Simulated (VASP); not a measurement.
# CoSn3 (Fm-3m) in VASP: further runs

Aim: see how the results for CoSn3 move with the level of theory and the settings. Levels: PBEsol, r2SCAN. Tasks: single point.

Program: VASP 6.6.1. These are calculated values, not measurements. Logs are shortened: lines on timing, memory, paths and dates and some standing lists are left out, and cuts for length are marked.

### 1 The cell of the first run

It takes space group Fm-3m (No. 225, cubic). The conventional cell has a = 6.954 Å, b = 6.954 Å, c = 6.954 Å, α = 90.00°, β = 90.00°, γ = 90.00°. Sn (site symmetry -43m) has 10 Sn at 3.01 to 3.48 Å and 4 Co at 3.01 Å within 4.0 Å. Within 4.0 Å of Sn (site symmetry m-3m) lie 8 Sn at 3.01 Å and 6 Co at 3.48 Å. Within 4.0 Å of Co (site symmetry m-3m) lie 14 Sn at 3.01 to 3.48 Å.

### 2 Single point, PBEsol, collinear spin, ferromagnetic start

The input, INCAR:

```
SYSTEM = CoSn3
  PREC = Accurate
  ENCUT = 520
  EDIFF = 1E-7
  ISMEAR = 0
  SIGMA = 0.1
  LREAL = .FALSE.
  LASPH = .TRUE.
  NELM = 150
  ALGO = Normal
  ISIF = 2
  LWAVE = .FALSE.
  LCHARG = .FALSE.
  ISPIN = 2
  MAGMOM = 0 0 0 0.79
  LORBIT = 11
  LMAXMIX = 4
  GGA = PS
  NBANDS = 38
  KPAR = 2
```

The input, KPOINTS:

```
Automatic mesh
0
G
  12 12 12
  0 0 0
```

The input, POSCAR:

```
CoSn3
1.0
    0.0000000000      3.4771304679      3.4771304679
    3.4771304679      0.0000000000      3.4771304679
    3.4771304679      3.4771304679      0.0000000000
Sn Co
3 1
Direct
    0.2500000000      0.2500000000      0.2500000000
    0.7500000000      0.7500000000      0.7500000000
    0.5000000000      0.5000000000      0.5000000000
    0.0000000000      0.0000000000      0.0000000000
```

Potentials or basis: VASP PAW PBE potentials, release 64 (Sn_d, Co).

Launch:

```bash
$ cat potpaw_PBE.64/Sn_d/POTCAR potpaw_PBE.64/Co/POTCAR > POTCAR
$ mpirun -np 2 vasp_std > vasp.out
```

OUTCAR:

```text
SYSTEM = CoSn3
   PREC = Accurate
   ENCUT = 520
   EDIFF = 1E-7
   ISMEAR = 0
   LREAL = .FALSE.
   LASPH = .TRUE.
   NELM = 150
   ISIF = 2
   ISPIN = 2
   LORBIT = 11
   GGA = PS

 ion  position               nearest neighbor table
   1  0.250  0.250  0.250-   4 3.01   4 3.01   4 3.01   3 3.01   3 3.01   3 3.01   4 3.01   3 3.01
                             2 3.48   2 3.48   2 3.48   2 3.48   2 3.48   2 3.48
   2  0.750  0.750  0.750-   3 3.01   3 3.01   3 3.01   4 3.01   4 3.01   4 3.01   4 3.01   3 3.01
                             1 3.48   1 3.48   1 3.48   1 3.48   1 3.48   1 3.48
   3  0.500  0.500  0.500-   1 3.01   1 3.01   1 3.01   2 3.01   2 3.01   2 3.01   2 3.01   1 3.01

   4  0.000  0.000  0.000-   2 3.01   2 3.01   2 3.01   1 3.01   1 3.01   1 3.01   2 3.01   1 3.01

  LATTYP: Found a face centered cubic cell.
 ALAT       =     6.9542609358

  Lattice vectors:

 A1 = (   0.0000000000,   3.4771304679,   3.4771304679)
 A2 = (   3.4771304679,   0.0000000000,   3.4771304679)
 A3 = (   3.4771304679,   3.4771304679,   0.0000000000)

Analysis of symmetry for initial positions (statically):
=====================================================================
 Subroutine PRICEL returns:
 Original cell was already a primitive cell.

 Routine SETGRP: Setting up the symmetry group for a
 face centered cubic supercell.

 Subroutine GETGRP returns: Found 48 space group operations
 (whereof 48 operations were pure point group operations)
 out of a pool of 48 trial point group operations.

The static configuration has the point symmetry O_h .

Analysis of symmetry for dynamics (positions and initial velocities):
=====================================================================
 Subroutine PRICEL returns:
 Original cell was already a primitive cell.

 Routine SETGRP: Setting up the symmetry group for a
 face centered cubic supercell.

 Subroutine GETGRP returns: Found 48 space group operations
 (whereof 48 operations were pure point group operations)
 out of a pool of 48 trial point group operations.

The dynamic configuration has the point symmetry O_h .

Analysis of structural, dynamic, and magnetic symmetry:
=====================================================================
 Subroutine PRICEL returns:
 Original cell was already a primitive cell.

 Routine SETGRP: Setting up the symmetry group for a
 face centered cubic supercell.

 Subroutine GETGRP returns: Found 48 space group operations
 (whereof 48 operations were pure point group operations)
 out of a pool of 48 trial point group operations.

The overall configuration has the point symmetry O_h .

 Subroutine INISYM returns: Found 48 space group operations
 (whereof 48 operations are pure point group operations),
 and found     1 'primitive' translations

----------------------------------------------------------------------------------------

                                     Primitive cell

  volume of cell :      84.0800

  direct lattice vectors                    reciprocal lattice vectors
     0.000000000  3.477130468  3.477130468    -0.143796733  0.143796733  0.143796733
     3.477130468  0.000000000  3.477130468     0.143796733 -0.143796733  0.143796733
     3.477130468  3.477130468  0.000000000     0.143796733  0.143796733 -0.143796733

  length of vectors
     4.917405066  4.917405066  4.917405066     0.249063247  0.249063247  0.249063247

  position of ions in fractional coordinates (direct lattice)
     0.250000000  0.250000000  0.250000000
     0.750000000  0.750000000  0.750000000
     0.500000000  0.500000000  0.500000000
     0.000000000  0.000000000  0.000000000

  ion indices of the primitive-cell ions
   primitive index   ion index
                 1           1
                 2           2
                 3           3
                 4           4

----------------------------------------------------------------------------------------

 KPOINTS: Automatic mesh

Automatic generation of k-mesh.
 Grid dimensions read from file:
 generate k-points for:   12   12   12

 Generating k-lattice:

  Cartesian coordinates                     Fractional coordinates (reciprocal lattice)
    -0.011983061  0.011983061  0.011983061     0.083333333  0.000000000  0.000000000
     0.011983061 -0.011983061  0.011983061     0.000000000  0.083333333  0.000000000
     0.011983061  0.011983061 -0.011983061     0.000000000  0.000000000  0.083333333

  Length of vectors
     0.020755271  0.020755271  0.020755271

  Shift w.r.t. Gamma in fractional coordinates (k-lattice)
     0.000000000  0.000000000  0.000000000

 Subroutine IBZKPT returns following result:
 ===========================================

 Found     72 irreducible k-points:

 Following reciprocal coordinates:
            Coordinates               Weight
  0.000000  0.000000  0.000000      1.000000
  0.083333  0.000000  0.000000      8.000000
  0.166667  0.000000  0.000000      8.000000
  0.250000  0.000000  0.000000      8.000000
  0.333333  0.000000  0.000000      8.000000
  0.416667  0.000000  0.000000      8.000000
[... 16 lines left out ...]
  0.500000  0.166667  0.000000     24.000000
 -0.416667  0.166667  0.000000     24.000000
 [... further k-points ...]
   k-points           NKPTS =     72   k-points in BZ     NKDIM =     72   number of bands    NBANDS=     38
   number of dos      NEDOS =    301   number of ions     NIONS =      4
   total plane-waves  NPLWV =  64000
   dimension x,y,z NGX =    40 NGY =   40 NGZ =   40
   dimension x,y,z NGXF=    80 NGYF=   80 NGZF=   80
   ions per type =               3   1
   NGX,Y,Z   is equivalent  to a cutoff of  13.52, 13.52, 13.52 a.u.
   NGXF,Y,Z  is equivalent  to a cutoff of  27.05, 27.05, 27.05 a.u.
 SYSTEM =  CoSn3
   PREC   = accura    normal or accurate (medium, high low for compatibility)
   ISTART =      0    job   : 0-new  1-cont  2-samecut
   ICHARG =      2    charge: 1-file 2-atom 10-const
   ISPIN  =      2    spin polarized calculation?
   LNONCOLLINEAR =      F non collinear calculations
   LSORBIT =      F    spin-orbit coupling
   LASPH  =      T    aspherical Exc in radial PAW
   ENCUT  =  520.0 eV  38.22 Ry    6.18 a.u.   9.14  9.14  9.14*2*pi/ulx,y,z
   NELM   =    150;   NELMIN=  2; NELMDL= -5     # of ELM steps
   EDIFF  = 0.1E-06   stopping-criterion for ELM
   LREAL  =      F    real-space projection
   EDIFFG = 0.1E-05   stopping-criterion for IOM
   NSW    =      0    number of steps for IOM
   IBRION =     -1    ionic relax: 0-MD 1-quasi-New 2-CG
   NFREE  =      0    steps in history (QN), initial steepest desc. (CG)
   ISIF   =      2    stress and relaxation
   ISYM   =      2    0-nonsym 1-usesym 2-fastsym
   POTIM  = 0.5000    time-step for ionic-motion
   TEBEG  =    0.0;   TEEND  =   0.0 temperature during run
   PSTRESS=    0.0 pullay stress
   NELECT =      51.0000    total number of electrons
   NUPDOWN=      -1.0000    fix difference up-down
   EMIN   =  10.00;   EMAX   =-10.00  energy-range for DOS
   EFERMI =   0.00;   METHOD = LEGACY
   ISMEAR =     0;   SIGMA  =   0.10  broadening in eV -4-tet -1-fermi 0-gaus
   EFERMI_NEDOS =   21; number of points for ismear=-14 and -15
   IALGO  =     38    algorithm
   IMIX   =      4    mixing-type and parameters
     AMIX     =   0.40;   BMIX     =  1.00
     AMIX_MAG =   1.60;   BMIX_MAG =  1.00
  volume/ion in A,a.u.               =      21.02       141.85
  Fermi-wavevector in a.u.,A,eV,Ry     =   1.385800  2.618782 26.129197  1.920442
  Thomas-Fermi vector in A             =   2.510176
   LORBIT       =     11    0 simple, 1 ext, 2 COOP (PROOUT), +10 PAW based schemes
   GGA     = PS    functional components
   LHFCALC =     F    Hartree Fock is set to
   AEXX    =    0.0000 exact exchange contribution
   IVDW    =     0    specifies the selected vdW correction
   LEPSILON=     F    determine dielectric tensor
   LRPA    =     F    only Hartree local field effects (RPA)
 spin polarized calculation
 Gauss-broadening in eV      SIGMA  =   0.10
  energy-cutoff  :      520.00
  volume of cell :       84.08
 maximum number of plane-waves:      2285
 NGX is ok and might be reduce to    40

 number of electron      50.9999987 magnetization       0.1899262

 Free energy of the ion-electron system (eV)
  ---------------------------------------------------
  ext. energy  EPLUGINS =         0.00000000
  ---------------------------------------------------
  free energy    TOTEN  =       -18.78597070 eV

  energy without entropy =      -18.77087453  energy(sigma->0) =      -18.77842262

 E-fermi :   9.3587     XC(G=0): -11.3836

 val. band max:        9.3582719850   @ k =  -0.4167   0.4167   0.1667
 cond. band min:       9.3644170666   @ k =  -0.2500   0.0833   0.0000
 fundamental gap:      0.0061450816
 Fermi energy:         9.3586901319

 spin component 1

 k-point     1 :       0.0000    0.0000    0.0000
  band No.  band energies     occupation
      1     -12.3402      1.00000
      2     -12.3402      1.00000
      3     -12.3402      1.00000
      4     -12.3061      1.00000
      5     -12.3061      1.00000
      6     -12.0623      1.00000
[... 949 lines left out ...]
     36      18.9626      0.00000
     37      20.5661      0.00000

 [... further k-points ...]

 spin component 2

 k-point     1 :       0.0000    0.0000    0.0000
  band No.  band energies     occupation
      1     -12.3418      1.00000
      2     -12.3418      1.00000
      3     -12.3418      1.00000
      4     -12.3088      1.00000
      5     -12.3088      1.00000
      6     -12.0650      1.00000
[... 949 lines left out ...]
     36      18.9584      0.00000
     37      20.5467      0.00000

 [... further k-points ...]

 [bands above 37 left out]

------------------------ aborting loop because EDIFF is reached ----------------------------------------

  FORCE on cell =-STRESS in cart. coord.  units (eV):
  Direction    XX          YY          ZZ          XY          YZ          ZX
  --------------------------------------------------------------------------------------
  -------------------------------------------------------------------------------------
  Total       -0.3113171     -0.3113171     -0.3113171      0.0000000     -0.0000000      0.0000000
  in kB       -5.9322652     -5.9322652     -5.9322652      0.0000000     -0.0000000      0.0000000
  external PRESSURE =      -5.9322652 kB  Pullay stress =       0.0000000 kB

 VOLUME and BASIS-vectors are now :
 -----------------------------------------------------------------------------
  energy-cutoff  :      520.00
  volume of cell :       84.08
      direct lattice vectors                 reciprocal lattice vectors
     0.000000000  3.477130468  3.477130468    -0.143796733  0.143796733  0.143796733
     3.477130468  0.000000000  3.477130468     0.143796733 -0.143796733  0.143796733
     3.477130468  3.477130468  0.000000000     0.143796733  0.143796733 -0.143796733

 POSITION                                       TOTAL-FORCE (eV/Angst)
 -----------------------------------------------------------------------------------
      1.73857      1.73857      1.73857         0.000000      0.000000      0.000000
      5.21570      5.21570      5.21570        -0.000000     -0.000000     -0.000000
      3.47713      3.47713      3.47713        -0.000000     -0.000000      0.000000
      0.00000      0.00000      0.00000        -0.000000     -0.000000      0.000000
 -----------------------------------------------------------------------------------
    total drift:                               -0.000000     -0.000000      0.000000

  FREE ENERGIE OF THE ION-ELECTRON SYSTEM (eV)
  ---------------------------------------------------
  free  energy   TOTEN  =       -18.7859707007 eV

  energy  without entropy=      -18.7708745305  energy(sigma->0) =      -18.77842262

 total charge

# of ion       s       p       d       tot
------------------------------------------
    1        1.247   0.993  10.014  12.254
    2        1.247   0.993  10.014  12.254
    3        1.296   0.981  10.029  12.305
    4        0.324   0.211   7.379   7.914
--------------------------------------------------
tot          4.113   3.178  37.436  44.727

 magnetization (x)

# of ion       s       p       d       tot
------------------------------------------
    1        0.002  -0.014  -0.002  -0.013
    2        0.002  -0.014  -0.002  -0.013
    3       -0.004   0.001  -0.002  -0.005
    4       -0.001  -0.003   0.274   0.270
--------------------------------------------------
tot         -0.001  -0.029   0.268   0.238
```

It took 4.3 min on 2 MPI ranks of Intel Xeon 6975P-C (Granite Rapids), shared host; peak memory 0.51 GiB.

Results:

| Quantity | Value |
| --- | --- |
| Free energy | -18.7860 eV |
| Pressure | -0.6 GPa |
| Net moment | 0.19 μB per cell |
| Site moments | Sn -0.01; Co +0.27 μB |
| Valence electrons inside the program's atomic spheres | Sn 12.25, 12.30 (each value once); Co 7.91 |

Levels at points of the mesh, in eV from the Fermi level:
Spin up:
| k point | band 22 | band 23 | band 24 | band 25 | band 26 | band 27 | band 28 | band 29 | band 30 | band 31 |
| --- | --- | --- | --- | --- | --- | --- | --- | --- | --- | --- |
| (0.00, 0.00, 0.00) | -1.08 | -1.08 | -1.08 | -1.01 | -1.01 | 0.75 | 0.75 | 0.75 | 1.73 | 1.73 |
| (0.50, 0.00, 0.00) | -1.09 | -1.09 | -1.05 | -1.05 | 0.04 | 0.04 | 0.09 | 3.55 | 3.98 | 5.13 |
| (0.50, 0.50, 0.00) | -1.09 | -1.09 | -0.91 | -0.62 | -0.32 | 4.16 | 4.16 | 4.29 | 4.99 | 4.99 |
Spin down:
| k point | band 23 | band 24 | band 25 | band 26 | band 27 | band 28 |
| --- | --- | --- | --- | --- | --- | --- |
| (0.00, 0.00, 0.00) | -1.10 | -1.10 | -0.80 | -0.80 | 0.93 | 0.93 |
| (0.50, 0.00, 0.00) | -1.11 | -0.82 | -0.82 | 0.25 | 0.25 | 0.28 |
| (0.50, 0.50, 0.00) | -0.86 | -0.68 | -0.39 | -0.05 | 4.17 | 4.17 |

Caveat: the PAW data sets were made with another functional, which shifts forces and pressure a little; spin-orbit coupling is left out, which moves the levels of the heavy elements.

### 3 Single point, r2SCAN, collinear spin, ferromagnetic start

The input, POSCAR:

```
CoSn3
1.0
    0.0000000000      3.4793051165      3.4793051165
    3.4793051165      0.0000000000      3.4793051165
    3.4793051165      3.4793051165      0.0000000000
Sn Co
3 1
Direct
    0.2500000000      0.2500000000      0.2500000000
    0.7500000000      0.7500000000      0.7500000000
    0.5000000000      0.5000000000      0.5000000000
    0.0000000000      0.0000000000      0.0000000000
```

The input, INCAR.step1:

```
PREC     = Accurate       # precision mode
ENCUT    = 520            # plane-wave cutoff, eV
ISMEAR   = 0              # smearing method
SIGMA    = 0.1            # smearing width, eV
LREAL    = False          # projectors in reciprocal space
LASPH    = True           # aspherical terms in the spheres
NELM     = 150            # most SCF steps
ISPIN    = 2              # spin polarisation
MAGMOM   = 0 0 0 2        # initial moments
LMAXMIX  = 4              # l up to which the mixer works
NBANDS   = 38             # bands
GGA      = PE             # functional
ALGO     = Normal         # electronic algorithm
EDIFF    = 1E-4           # SCF threshold, eV
LWAVE    = True           # write WAVECAR
LCHARG   = False          # write CHGCAR
KPAR     = 2
```

The input, INCAR.step2:

```
PREC     = Accurate       # precision mode
ENCUT    = 520            # plane-wave cutoff, eV
EDIFF    = 1E-7           # SCF threshold, eV
ISMEAR   = 0              # smearing method
SIGMA    = 0.1            # smearing width, eV
LREAL    = False          # projectors in reciprocal space
LASPH    = True           # aspherical terms in the spheres
NELM     = 150            # most SCF steps
ALGO     = Normal         # electronic algorithm
ISIF     = 2              # what is computed and relaxed
LWAVE    = False          # write WAVECAR
LCHARG   = False          # write CHGCAR
ISPIN    = 2              # spin polarisation
MAGMOM   = 0 0 0 2        # initial moments
LORBIT   = 11             # projections on sites
LMAXMIX  = 4              # l up to which the mixer works
METAGGA  = R2SCAN         # meta-GGA
LMIXTAU  = True         
NBANDS   = 38             # bands
ISTART   = 1            
KPAR     = 2
```

The input, KPOINTS:

```
regular mesh
0
Gamma
  10 10 10
```

Potentials or basis: VASP PAW PBE potentials, release 64 (Sn_d, Co).

Launch:

```bash
$ cat potpaw_PBE.64/Sn_d/POTCAR potpaw_PBE.64/Co/POTCAR > POTCAR
$ cp INCAR.step1 INCAR
$ mpirun -np 2 vasp_std > vasp.out
$ cp INCAR.step2 INCAR
$ mpirun -np 2 vasp_std > vasp.out
```

Wall time 5.9 min (2 MPI ranks of Intel Xeon 6975P-C (Granite Rapids), shared host); peak memory 0.45 GiB.

It converged, with:

| Item | Value |
| --- | --- |
| Free energy | -84.8780 eV |
| Pressure | 3.9 GPa |
| Net moment | 1.25 μB per cell |
| Site moments | Sn -0.09, +0.02 (each value once); Co +1.66 μB |
| Valence electrons inside the program's atomic spheres | Sn 12.29, 12.32 (each value once); Co 7.88 |

Levels at points of the mesh, in eV from the Fermi level:
Spin up:
| k point | band 24 | band 25 | band 26 | band 27 | band 28 | band 29 |
| --- | --- | --- | --- | --- | --- | --- |
| (0.00, 0.00, 0.00) | -1.18 | -1.18 | -1.18 | -0.08 | -0.08 | -0.08 |
| (0.50, 0.00, 0.00) | -1.10 | -1.10 | -0.93 | -0.93 | -0.60 | 3.92 |
| (0.50, 0.50, 0.00) | -1.97 | -1.80 | -1.68 | 4.31 | 4.31 | 4.71 |
Spin down:
```csv
k point,band 22,band 23,band 24,band 25,band 26,band 27,band 28,band 29
"(0.00, 0.00, 0.00)",-1.09,-1.09,-1.09,-0.91,-0.91,1.57,1.57,1.57
"(0.50, 0.00, 0.00)",-1.36,-1.36,-0.52,-0.52,0.62,0.63,1.09,3.73
"(0.50, 0.50, 0.00)",-0.78,-0.46,-0.14,-0.14,0.88,4.48,4.48,4.71
```

Caveat: the cell stands under pressure; the PAW data sets were made with another functional, which shifts forces and pressure a little; spin-orbit coupling is left out, which moves the levels of the heavy elements.
